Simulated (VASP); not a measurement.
# Fe in VASP: single point with PBE

Aim: the single point of Fe with PBE.

All numbers are computed with VASP 6.6.1; they aren't measurements. Logs are shortened: lines on timing, memory, paths and dates and some standing lists are left out, and cuts for length are marked.

## 1. The cell of the first run

The cell holds a slab with vacuum, 5 atoms: a = 4.004 Å, b = 4.004 Å, c = 19.269 Å, α = 90.00°, β = 90.00°, γ = 120.00°.

## 2. Single point, PBE, collinear spin, ferromagnetic start

File POSCAR:

```
Fe
1.0
    4.0041382692      0.0000000000      0.0000000000
   -2.0020691346      3.4676854614      0.0000000000
    0.0000000000      0.0000000000     19.2694000000
Fe
5
Direct
    0.8333333330      0.1666666670      0.4151669174
    0.1666666670      0.8333333330      0.4575834586
    0.5000000000      0.5000000000      0.5000000000
    0.8333333330      0.1666666670      0.5424165414
    0.1666666670      0.8333333330      0.5848330826
```

File INCAR.step1:

```
PREC = Accurate
ENCUT = 520
EDIFF = 1E-6
ISMEAR = -1
SIGMA = 0.1
LREAL = False
LASPH = True
NELM = 150
ALGO = Normal
ISIF = 2
LWAVE = False
LCHARG = True
ISPIN = 2
MAGMOM = 2.5 2.5 2.5 2.5 2.5
LMAXMIX = 4
LDIPOL = True
IDIPOL = 3
DIPOL = 0.5 0.5 0.500
GGA = PE
NBANDS = 32
```

File KPOINTS.step1:

```
regular mesh
0
Gamma
  11 11 1
```

File INCAR.step2:

```
PREC = Accurate
ENCUT = 520
EDIFF = 1E-6
ISMEAR = -5
SIGMA = 0.1
LREAL = False
LASPH = True
NELM = 150
ALGO = Normal
ISIF = 2
LWAVE = False
LCHARG = False
ISPIN = 2
MAGMOM = 2.5 2.5 2.5 2.5 2.5
LORBIT = 11
LMAXMIX = 4
LDIPOL = True
IDIPOL = 3
DIPOL = 0.5 0.5 0.500
GGA = PE
NBANDS = 32
NEDOS = 2001
ICHARG = 11
```

File KPOINTS.step2:

```
regular mesh
0
Gamma
  17 17 1
```

Potentials or basis: VASP PAW PBE potentials, release 64 (Fe).

On the command line:

```bash
> cat potpaw_PBE.64/Fe/POTCAR > POTCAR
> cp INCAR.step1 INCAR
> cp KPOINTS.step1 KPOINTS
> mpirun -np 1 vasp_std > vasp.out
> cp INCAR.step2 INCAR
> cp KPOINTS.step2 KPOINTS
> mpirun -np 1 vasp_std > vasp.out
```

OUTCAR:

```text
PREC = Accurate
   ENCUT = 520
   EDIFF = 1E-6
   ISMEAR = -5
   LREAL = False
   LASPH = True
   NELM = 150
   ISIF = 2
   ISPIN = 2
   LORBIT = 11
   GGA = PE
   ICHARG = 11

 ion  position               nearest neighbor table
   1  0.833  0.167  0.415-   2 2.45   2 2.45   4 2.45   2 2.45   3 2.83   3 2.83   3 2.83
   2  0.167  0.833  0.458-   1 2.45   1 2.45   3 2.45   5 2.45   3 2.45   3 2.45   1 2.45   4 2.83
                             4 2.83   4 2.83
   3  0.500  0.500  0.500-   2 2.45   4 2.45   2 2.45   4 2.45   2 2.45   4 2.45   1 2.83   5 2.83
                             1 2.83   5 2.83   1 2.83   5 2.83
   4  0.833  0.167  0.542-   5 2.45   5 2.45   3 2.45   1 2.45   3 2.45   3 2.45   5 2.45   2 2.83
                             2 2.83   2 2.83
   5  0.167  0.833  0.585-   4 2.45   4 2.45   2 2.45   4 2.45   3 2.83   3 2.83   3 2.83

  LATTYP: Found a hexagonal cell.
 ALAT       =     4.0041382692
 C/A-ratio  =     4.8123712780

  Lattice vectors:

 A1 = (   4.0041382692,   0.0000000000,   0.0000000000)
 A2 = (  -2.0020691346,   3.4676854614,   0.0000000000)
 A3 = (   0.0000000000,   0.0000000000,  19.2694000000)

Analysis of symmetry for initial positions (statically):
=====================================================================
 Subroutine PRICEL returns:
 Original cell was already a primitive cell.

 Routine SETGRP: Setting up the symmetry group for a
 hexagonal supercell.

 Subroutine GETGRP returns: Found 12 space group operations
 (whereof  4 operations were pure point group operations)
 out of a pool of 24 trial point group operations.

The static configuration has the point symmetry C_2h.
 The point group associated with its full space group is D_3d.

Analysis of symmetry for dynamics (positions and initial velocities):
=====================================================================
 Subroutine PRICEL returns:
 Original cell was already a primitive cell.

 Routine SETGRP: Setting up the symmetry group for a
 hexagonal supercell.

 Subroutine GETGRP returns: Found 12 space group operations
 (whereof  4 operations were pure point group operations)
 out of a pool of 24 trial point group operations.

The dynamic configuration has the point symmetry C_2h.
 The point group associated with its full space group is D_3d.

Analysis of structural, dynamic, and magnetic symmetry:
=====================================================================
 Subroutine PRICEL returns:
 Original cell was already a primitive cell.

 Routine SETGRP: Setting up the symmetry group for a
 hexagonal supercell.

 Subroutine GETGRP returns: Found 12 space group operations
 (whereof  4 operations were pure point group operations)
 out of a pool of 24 trial point group operations.

The overall configuration has the point symmetry C_2h.
 The point group associated with its full space group is D_3d.

 Subroutine INISYM returns: Found 12 space group operations
 (whereof  4 operations are pure point group operations),
 and found     1 'primitive' translations

----------------------------------------------------------------------------------------

                                     Primitive cell

  volume of cell :     267.5574

  direct lattice vectors                    reciprocal lattice vectors
     4.004138269  0.000000000  0.000000000     0.249741625  0.144188395  0.000000000
    -2.002069135  3.467685461  0.000000000     0.000000000  0.288376789  0.000000000
     0.000000000  0.000000000 19.269400000     0.000000000  0.000000000  0.051895752

  length of vectors
     4.004138269  4.004138269 19.269400000     0.288376789  0.288376789  0.051895752

  position of ions in fractional coordinates (direct lattice)
     0.833333333  0.166666667  0.415166917
     0.166666667  0.833333333  0.457583459
     0.500000000  0.500000000  0.500000000
     0.833333333  0.166666667  0.542416541
     0.166666667  0.833333333  0.584833083

  ion indices of the primitive-cell ions
   primitive index   ion index
                 1           1
                 2           2
                 3           3
                 4           4
                 5           5

----------------------------------------------------------------------------------------

 KPOINTS: regular mesh

Automatic generation of k-mesh.
 Grid dimensions read from file:
 generate k-points for:   17   17    1

 Generating k-lattice:

  Cartesian coordinates                     Fractional coordinates (reciprocal lattice)
     0.014690684  0.008481670  0.000000000     0.058823529 -0.000000000  0.000000000
     0.000000000  0.016963341  0.000000000     0.000000000  0.058823529  0.000000000
     0.000000000  0.000000000  0.051895752     0.000000000  0.000000000  1.000000000

  Length of vectors
     0.016963341  0.016963341  0.051895752

  Shift w.r.t. Gamma in fractional coordinates (k-lattice)
     0.000000000  0.000000000  0.000000000

 TETIRR: Found    153 inequivalent tetrahedra from     1734

 Subroutine IBZKPT returns following result:
 ===========================================

 Found     33 irreducible k-points:

 Following reciprocal coordinates:
            Coordinates               Weight
  0.000000  0.000000  0.000000      1.000000
  0.058824 -0.000000  0.000000      6.000000
  0.117647 -0.000000  0.000000      6.000000
  0.176471 -0.000000  0.000000      6.000000
  0.235294 -0.000000  0.000000      6.000000
  0.294118  0.000000  0.000000      6.000000
[... 16 lines left out ...]
  0.411765  0.117647  0.000000     12.000000
  0.176471  0.176471  0.000000      6.000000
 [... further k-points ...]
   k-points           NKPTS =     33   k-points in BZ     NKDIM =     33   number of bands    NBANDS=     32
   number of dos      NEDOS =   2001   number of ions     NIONS =      5
   total plane-waves  NPLWV = 129600
   dimension x,y,z NGX =    30 NGY =   30 NGZ =  144
   dimension x,y,z NGXF=    60 NGYF=   60 NGZF=  288
   ions per type =               5
   NGX,Y,Z   is equivalent  to a cutoff of  12.46, 12.46, 12.42 a.u.
   NGXF,Y,Z  is equivalent  to a cutoff of  24.91, 24.91, 24.85 a.u.
 SYSTEM =  unknown system
   PREC   = accura    normal or accurate (medium, high low for compatibility)
   ISTART =      0    job   : 0-new  1-cont  2-samecut
   ICHARG =     11    charge: 1-file 2-atom 10-const
   ISPIN  =      2    spin polarized calculation?
   LNONCOLLINEAR =      F non collinear calculations
   LSORBIT =      F    spin-orbit coupling
   LASPH  =      T    aspherical Exc in radial PAW
   ENCUT  =  520.0 eV  38.22 Ry    6.18 a.u.   7.45  7.45 35.83*2*pi/ulx,y,z
   NELM   =    150;   NELMIN=  2; NELMDL=  0     # of ELM steps
   EDIFF  = 0.1E-05   stopping-criterion for ELM
   LREAL  =      F    real-space projection
   EDIFFG = 0.1E-04   stopping-criterion for IOM
   NSW    =      0    number of steps for IOM
   IBRION =     -1    ionic relax: 0-MD 1-quasi-New 2-CG
   NFREE  =      0    steps in history (QN), initial steepest desc. (CG)
   ISIF   =      2    stress and relaxation
   ISYM   =      2    0-nonsym 1-usesym 2-fastsym
   POTIM  = 0.5000    time-step for ionic-motion
   TEBEG  =    0.0;   TEEND  =   0.0 temperature during run
   PSTRESS=    0.0 pullay stress
   NELECT =      40.0000    total number of electrons
   NUPDOWN=      -1.0000    fix difference up-down
   EMIN   =  10.00;   EMAX   =-10.00  energy-range for DOS
   EFERMI =   0.00;   METHOD = LEGACY
   ISMEAR =    -5;   SIGMA  =   0.10  broadening in eV -4-tet -1-fermi 0-gaus
   EFERMI_NEDOS =   21; number of points for ismear=-14 and -15
   IALGO  =     38    algorithm
   IMIX   =      4    mixing-type and parameters
     AMIX     =   0.40;   BMIX     =  1.00
     AMIX_MAG =   1.60;   BMIX_MAG =  1.00
  volume/ion in A,a.u.               =      53.51       361.11
  Fermi-wavevector in a.u.,A,eV,Ry     =   0.868872  1.641930 10.271565  0.754939
  Thomas-Fermi vector in A             =   1.987613
   LORBIT       =     11    0 simple, 1 ext, 2 COOP (PROOUT), +10 PAW based schemes
   GGA     = PE    functional components
   LHFCALC =     F    Hartree Fock is set to
   AEXX    =    0.0000 exact exchange contribution
   IVDW    =     0    specifies the selected vdW correction
   LEPSILON=     F    determine dielectric tensor
   LRPA    =     F    only Hartree local field effects (RPA)
 spin polarized calculation
 Fermi weights with tetrahedron method with Bloechl corrections
  energy-cutoff  :      520.00
  volume of cell :      267.56
 maximum number of plane-waves:      7253
 NGX is ok and might be reduce to    30

 number of electron      40.0000005 magnetization      13.6605994

 dipolmoment           0.000000      0.000000      0.000000 electrons x Angstroem

 Free energy of the ion-electron system (eV)
  ---------------------------------------------------
  ext. energy  EPLUGINS =         0.00000000
  ---------------------------------------------------
  free energy    TOTEN  =       -36.56659711 eV

  energy without entropy =      -36.56659711  energy(sigma->0) =      -36.56659711

 E-fermi :  -1.6831     XC(G=0):  -3.9631

 val. band max:       -1.6744804732   @ k =   0.2941   0.0588   0.0000
 cond. band min:      -1.7349485263   @ k =   0.3529   0.2941   0.0000
 fundamental gap:     -0.0604680531
 Fermi energy:        -1.6830676431

 spin component 1

 k-point     1 :       0.0000    0.0000    0.0000
  band No.  band energies     occupation
      1      -8.6920      1.00000
      2      -5.9057      1.00000
      3      -5.9057      1.00000
      4      -5.8452      1.00000
      5      -4.9123      1.00000
      6      -4.9123      1.00000
[... 24 lines left out ...]
     31       3.1565      0.00000
     32       3.2226      0.00000

 k-point     2 :       0.0588   -0.0000    0.0000
  band No.  band energies     occupation
      1      -8.6471      1.00000
      2      -5.9033      1.00000
      3      -5.8868      1.00000
      4      -5.8296      1.00000
      5      -4.9822      1.00000
      6      -4.9201      1.00000
[... 762 lines left out ...]
 k-point    24 :       0.1765    0.1765    0.0000
  band No.  band energies     occupation
      1      -7.5698      1.00000
      2      -5.8640      1.00000
      3      -5.5674      1.00000
      4      -5.5123      1.00000
      5      -5.3490      1.00000
      6      -5.0436      1.00000
[... 24 lines left out ...]
     31       2.1839      0.00000
     32       2.8243      0.00000

 [... further k-points ...]

 spin component 2

 k-point     1 :       0.0000    0.0000    0.0000
  band No.  band energies     occupation
      1      -8.4038      1.00000
      2      -5.2401      1.00000
      3      -3.8819      1.00000
      4      -3.8818      1.00000
      5      -3.1033      1.00000
      6      -3.0654      1.00000
[... 24 lines left out ...]
     31       3.4872      0.00000
     32       3.6020      0.00000

 k-point     2 :       0.0588   -0.0000    0.0000
  band No.  band energies     occupation
      1      -8.3580      1.00000
      2      -5.2093      1.00000
      3      -3.8934      1.00000
      4      -3.8594      1.00000
      5      -3.1790      1.00000
      6      -3.0626      1.00000
[... 762 lines left out ...]
 k-point    24 :       0.1765    0.1765    0.0000
  band No.  band energies     occupation
      1      -7.2262      1.00000
      2      -4.5145      1.00000
      3      -4.2184      1.00000
      4      -3.7755      1.00000
      5      -3.3966      1.00000
      6      -3.1716      1.00000
[... 24 lines left out ...]
     31       2.8261      0.00000
     32       3.2657      0.00000

 [... further k-points ...]

------------------------ aborting loop because EDIFF is reached ----------------------------------------

 vacuum level on the upper side and lower side of the slab       (xc-potential included)         0.003         0.003

  FORCE on cell =-STRESS in cart. coord.  units (eV):
  Direction    XX          YY          ZZ          XY          YZ          ZX
  --------------------------------------------------------------------------------------
  -------------------------------------------------------------------------------------
  Total       -1.0648581     -1.0648581     -0.9659577      0.0000000      0.0000000     -0.0000000
  in kB       -6.3765439     -6.3765439     -5.7843126      0.0000000      0.0000000     -0.0000000
  external PRESSURE =      -6.1791335 kB  Pullay stress =       0.0000000 kB

 VOLUME and BASIS-vectors are now :
 -----------------------------------------------------------------------------
  energy-cutoff  :      520.00
  volume of cell :      267.56
      direct lattice vectors                 reciprocal lattice vectors
     4.004138269  0.000000000  0.000000000     0.249741625  0.144188395  0.000000000
    -2.002069135  3.467685461  0.000000000     0.000000000  0.288376789  0.000000000
     0.000000000  0.000000000 19.269400000     0.000000000  0.000000000  0.051895752

 POSITION                                       TOTAL-FORCE (eV/Angst)
 -----------------------------------------------------------------------------------
      3.00310      0.57795      8.00002        -0.000000      0.000000      0.653796
     -1.00103      2.88974      8.81736         0.000000     -0.000000      0.650745
      1.00103      1.73384      9.63470        -0.000000      0.000000      0.000000
      3.00310      0.57795     10.45204        -0.000000      0.000000     -0.650745
     -1.00103      2.88974     11.26938         0.000000      0.000000     -0.653796
 -----------------------------------------------------------------------------------
    total drift:                                0.000000      0.000000     -0.000000

  FREE ENERGIE OF THE ION-ELECTRON SYSTEM (eV)
  ---------------------------------------------------
  free  energy   TOTEN  =       -36.5665971064 eV

  energy  without entropy=      -36.5665971064  energy(sigma->0) =      -36.56659711

 vacuum level on the upper side and lower side of the slab         2.175         2.175

 total charge

# of ion       s       p       d       tot
------------------------------------------
    1        0.453   0.267   6.183   6.904
    2        0.483   0.431   6.284   7.198
    3        0.465   0.451   6.188   7.104
    4        0.483   0.431   6.284   7.198
    5        0.453   0.267   6.183   6.904
--------------------------------------------------
tot          2.337   1.848  31.122  35.307

 magnetization (x)

# of ion       s       p       d       tot
------------------------------------------
    1        0.017  -0.001   2.912   2.928
    2       -0.011  -0.024   2.473   2.439
    3       -0.008  -0.033   2.662   2.621
    4       -0.011  -0.024   2.473   2.439
    5        0.017  -0.001   2.912   2.928
--------------------------------------------------
tot          0.004  -0.082  13.432  13.355
```

Run time: 15 min. Hardware: 1 thread of Intel Xeon 6975P-C (Granite Rapids), shared host; peak memory 0.65 GiB.

What came out:

* Net moment: 13.66 μB per cell
* Site moments: Fe +2.93, +2.44, +2.62 (each value once) μB
* Valence electrons inside the program's atomic spheres: Fe 6.90, 7.20, 7.10 (each value once)
